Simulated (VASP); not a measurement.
# InAs in VASP: further runs, part 2 of 2

VASP 6.6.1. The steps go on from the part before.

## Step 3: Single point, r2SCAN (shear xy strain -1.0%)

Contents of POSCAR:

```
InAs
1.0
   -0.0152729524      3.0545904709      3.0545904709
    3.0545904709     -0.0152729524      3.0545904709
    3.0393175185      3.0393175185      0.0000000000
In As
1 1
Direct
   -0.0008308215     -0.0008308215      0.0008308215
    0.2508308215      0.2508308215      0.2491691785
```

Contents of INCAR.step1:

```
SYSTEM = InAs
  PREC = Accurate
  ENCUT = 520
  ISMEAR = -1
  SIGMA = 0.02
  LREAL = .FALSE.
  LASPH = .TRUE.
  NELM = 60
  NBANDS = 16
  GGA = PE
  ALGO = Normal
  EDIFF = 1E-4
  LWAVE = .TRUE.
  LCHARG = .FALSE.
```

Contents of INCAR.step2:

```
SYSTEM = InAs
  PREC = Accurate
  ENCUT = 520
  EDIFF = 1E-7
  ISMEAR = -1
  SIGMA = 0.02
  LREAL = .FALSE.
  LASPH = .TRUE.
  NELM = 60
  ALGO = Normal
  ISIF = 2
  LWAVE = .FALSE.
  LCHARG = .TRUE.
  METAGGA = R2SCAN
  LMIXTAU = .TRUE.
  LELF = .TRUE.
  LVHAR = .TRUE.
  NBANDS = 16
  ISTART = 1
```

Contents of KPOINTS:

```
Automatic mesh
0
G
  8 8 8
  0 0 0
```

Potentials or basis: VASP PAW PBE potentials, release 64 (In_d, As).

Run with:

```bash
cat potpaw_PBE.64/In_d/POTCAR potpaw_PBE.64/As/POTCAR > POTCAR
cp INCAR.step1 INCAR
mpirun -np 1 vasp_std > vasp.out
cp INCAR.step2 INCAR
mpirun -np 1 vasp_std > vasp.out
```

OUTCAR:

```text
SYSTEM = InAs
   PREC = Accurate
   ENCUT = 520
   EDIFF = 1E-7
   ISMEAR = -1
   LREAL = .FALSE.
   LASPH = .TRUE.
   NELM = 60
   ISIF = 2
   METAGGA = R2SCAN
   ISTART = 1

 ion  position               nearest neighbor table
   1  0.999  0.999  0.001-   2 2.64   2 2.64   2 2.65   2 2.65
   2  0.251  0.251  0.249-   1 2.64   1 2.64   1 2.65   1 2.65

  LATTYP: Found a body centered orthorhombic cell.
 ALAT       =     4.2982440550
 B/A-ratio  =     1.0100502513
 C/A-ratio  =     1.4213201632

  Lattice vectors:

 A1 = (   0.0152729524,  -3.0545904709,  -3.0545904709)
 A2 = (  -0.0152729524,   3.0545904709,  -3.0545904709)
 A3 = (   3.0545904709,  -0.0152729524,   3.0545904709)

Analysis of symmetry for initial positions (statically):
=====================================================================
 Subroutine PRICEL returns:
 Original cell was already a primitive cell.

 Routine SETGRP: Setting up the symmetry group for a
 body centered orthorhombic supercell.

 Subroutine GETGRP returns: Found  4 space group operations
 (whereof  4 operations were pure point group operations)
 out of a pool of  8 trial point group operations.

The static configuration has the point symmetry C_2v.

Analysis of symmetry for dynamics (positions and initial velocities):
=====================================================================
 Subroutine PRICEL returns:
 Original cell was already a primitive cell.

 Routine SETGRP: Setting up the symmetry group for a
 body centered orthorhombic supercell.

 Subroutine GETGRP returns: Found  4 space group operations
 (whereof  4 operations were pure point group operations)
 out of a pool of  8 trial point group operations.

The dynamic configuration has the point symmetry C_2v.

 Subroutine INISYM returns: Found  4 space group operations
 (whereof  4 operations are pure point group operations),
 and found     1 'primitive' translations

----------------------------------------------------------------------------------------

                                     Primitive cell

  volume of cell :      57.0004

  direct lattice vectors                    reciprocal lattice vectors
    -0.015272952  3.054590471  3.054590471    -0.162873695  0.162873695  0.163688064
     3.054590471 -0.015272952  3.054590471     0.162873695 -0.162873695  0.163688064
     3.039317518  3.039317518  0.000000000     0.164510617  0.164510617 -0.163688064

  length of vectors
     4.319870270  4.319870270  4.298244055     0.282576474  0.282576474  0.284466638

  position of ions in fractional coordinates (direct lattice)
     0.999169178  0.999169178  0.000830822
     0.250830822  0.250830822  0.249169178

  ion indices of the primitive-cell ions
   primitive index   ion index
                 1           1
                 2           2

----------------------------------------------------------------------------------------

 KPOINTS: Automatic mesh

Automatic generation of k-mesh.
 Grid dimensions read from file:
 generate k-points for:    8    8    8

 Generating k-lattice:

  Cartesian coordinates                     Fractional coordinates (reciprocal lattice)
    -0.020359212  0.020359212  0.020461008     0.125000000  0.000000000  0.000000000
     0.020359212 -0.020359212  0.020461008     0.000000000  0.125000000  0.000000000
     0.020563827  0.020563827 -0.020461008     0.000000000  0.000000000  0.125000000

  Length of vectors
     0.035322059  0.035322059  0.035558330

  Shift w.r.t. Gamma in fractional coordinates (k-lattice)
     0.000000000  0.000000000  0.000000000

 Subroutine IBZKPT returns following result:
 ===========================================

 Found     95 irreducible k-points:

 Following reciprocal coordinates:
            Coordinates               Weight
  0.000000  0.000000  0.000000      1.000000
  0.125000  0.000000  0.000000      4.000000
  0.250000  0.000000  0.000000      4.000000
  0.375000  0.000000  0.000000      4.000000
  0.500000  0.000000  0.000000      2.000000
  0.125000  0.125000  0.000000      2.000000
[... 16 lines left out ...]
  0.125000 -0.000000  0.125000      4.000000
  0.250000  0.000000  0.125000      8.000000
 [... further k-points ...]
   k-points           NKPTS =     95   k-points in BZ     NKDIM =     95   number of bands    NBANDS=     16
   number of dos      NEDOS =    301   number of ions     NIONS =      2
   total plane-waves  NPLWV =  32768
   dimension x,y,z NGX =    32 NGY =   32 NGZ =   32
   dimension x,y,z NGXF=    64 NGYF=   64 NGZF=   64
   ions per type =               1   1
   NGX,Y,Z   is equivalent  to a cutoff of  12.31, 12.31, 12.38 a.u.
   NGXF,Y,Z  is equivalent  to a cutoff of  24.63, 24.63, 24.75 a.u.
 SYSTEM =  InAs
   PREC   = accura    normal or accurate (medium, high low for compatibility)
   ISTART =      1    job   : 0-new  1-cont  2-samecut
   ICHARG =      0    charge: 1-file 2-atom 10-const
   ISPIN  =      1    spin polarized calculation?
   LNONCOLLINEAR =      F non collinear calculations
   LSORBIT =      F    spin-orbit coupling
   LASPH  =      T    aspherical Exc in radial PAW
   ENCUT  =  520.0 eV  38.22 Ry    6.18 a.u.   8.03  8.03  7.99*2*pi/ulx,y,z
   NELM   =     60;   NELMIN=  2; NELMDL=  0     # of ELM steps
   EDIFF  = 0.1E-06   stopping-criterion for ELM
   LREAL  =      F    real-space projection
   EDIFFG = 0.1E-05   stopping-criterion for IOM
   NSW    =      0    number of steps for IOM
   IBRION =     -1    ionic relax: 0-MD 1-quasi-New 2-CG
   NFREE  =      0    steps in history (QN), initial steepest desc. (CG)
   ISIF   =      2    stress and relaxation
   ISYM   =      2    0-nonsym 1-usesym 2-fastsym
   POTIM  = 0.5000    time-step for ionic-motion
   TEBEG  =    0.0;   TEEND  =   0.0 temperature during run
   PSTRESS=    0.0 pullay stress
   NELECT =      18.0000    total number of electrons
   NUPDOWN=      -1.0000    fix difference up-down
   EMIN   =  10.00;   EMAX   =-10.00  energy-range for DOS
   EFERMI =   0.00;   METHOD = LEGACY
   ISMEAR =    -1;   SIGMA  =   0.02  broadening in eV -4-tet -1-fermi 0-gaus
   EFERMI_NEDOS =   21; number of points for ismear=-14 and -15
   IALGO  =     38    algorithm
   IMIX   =      4    mixing-type and parameters
     AMIX     =   0.40;   BMIX     =  1.00
     AMIX_MAG =   1.60;   BMIX_MAG =  1.00
  volume/ion in A,a.u.               =      28.50       192.33
  Fermi-wavevector in a.u.,A,eV,Ry     =   1.114824  2.106712 16.909762  1.242832
  Thomas-Fermi vector in A             =   2.251423
   LORBIT       =      0    0 simple, 1 ext, 2 COOP (PROOUT), +10 PAW based schemes
   METAGGA = R2SCAN    functional components
   LHFCALC =     F    Hartree Fock is set to
   AEXX    =    0.0000 exact exchange contribution
   IVDW    =     0    specifies the selected vdW correction
   LEPSILON=     F    determine dielectric tensor
   LRPA    =     F    only Hartree local field effects (RPA)
 non-spin polarized calculation
  energy-cutoff  :      520.00
  volume of cell :       57.00
 maximum number of plane-waves:      1552
   NGX = 17   NGY = 17   NGZ = 15

 number of electron      17.9999996 magnetization

 Free energy of the ion-electron system (eV)
  ---------------------------------------------------
  ext. energy  EPLUGINS =         0.00000000
  ---------------------------------------------------
  free energy    TOTEN  =       -38.05814781 eV

  energy without entropy =      -38.05804758  energy(sigma->0) =      -38.05809769

 E-fermi :   4.0279     XC(G=0):  -9.5161

 val. band max:        4.0009338845   @ k =   0.0000   0.0000   0.0000
 cond. band min:       4.0496895863   @ k =   0.0000   0.0000   0.0000
 fundamental gap:      0.0487557018
 Fermi energy:         4.0279002287

 k-point     1 :       0.0000    0.0000    0.0000
  band No.  band energies     occupation
      1     -10.8270      2.00000
      2     -10.8266      2.00000
      3     -10.8261      2.00000
      4     -10.6923      2.00000
      5     -10.6922      2.00000
      6      -8.1330      2.00000
[... 8 lines left out ...]
     15      14.0635      0.00000
     16      14.0648      0.00000
[... 419 lines left out ...]
 k-point    24 :       0.2500    0.0000    0.1250
  band No.  band energies     occupation
      1     -10.8929      2.00000
      2     -10.8052      2.00000
      3     -10.8026      2.00000
      4     -10.6994      2.00000
      5     -10.6862      2.00000
      6      -7.5751      2.00000
[... 8 lines left out ...]
     15      14.0018      0.00000
     16      14.0680      0.00000

 [... further k-points ...]
[... 5 lines left out ...]
  --------------------------------------------------------------------------------------
  -------------------------------------------------------------------------------------
  Total       -0.0030897     -0.0030897     -0.0036127      0.1326029      0.0000000      0.0000000
  in kB       -0.0868449     -0.0868449     -0.1015460      3.7272246      0.0000000      0.0000000
  external PRESSURE =      -0.0917453 kB  Pullay stress =       0.0000000 kB

 VOLUME and BASIS-vectors are now :
 -----------------------------------------------------------------------------
  energy-cutoff  :      520.00
  volume of cell :       57.00
      direct lattice vectors                 reciprocal lattice vectors
    -0.015272952  3.054590471  3.054590471    -0.162873695  0.162873695  0.163688064
     3.054590471 -0.015272952  3.054590471     0.162873695 -0.162873695  0.163688064
     3.039317518  3.039317518  0.000000000     0.164510617  0.164510617 -0.163688064

 POSITION                                       TOTAL-FORCE (eV/Angst)
 -----------------------------------------------------------------------------------
      3.03932      3.03932      6.10411         0.000000      0.000000      0.001424
      1.51966      1.51966      1.53237        -0.000000     -0.000000     -0.001424
 -----------------------------------------------------------------------------------
    total drift:                               -0.000004     -0.000004     -0.000721

  FREE ENERGIE OF THE ION-ELECTRON SYSTEM (eV)
  ---------------------------------------------------
  free  energy   TOTEN  =       -38.0581478051 eV

  energy  without entropy=      -38.0580475841  energy(sigma->0) =      -38.05809769
```

Wall time 8.1 min (1 thread of AMD EPYC 7R43 (Zen 3), shared host); peak memory 0.21 GiB.

Results:

* Free energy: -38.0581 eV
* Pressure: 0.0 GPa
* Band gap on the k mesh: 0.05 eV, direct

Stress tensor (GPa, compression positive):
```
-0.01  0.37  0.00
 0.37 -0.01  0.00
 0.00  0.00 -0.01
```

Caveat: the cell differs from its parent crystal (shear xy strain -1.0%); the PAW data sets were made with another functional, which shifts forces and pressure a little; spin-orbit coupling is left out, which moves the levels of the heavy elements.
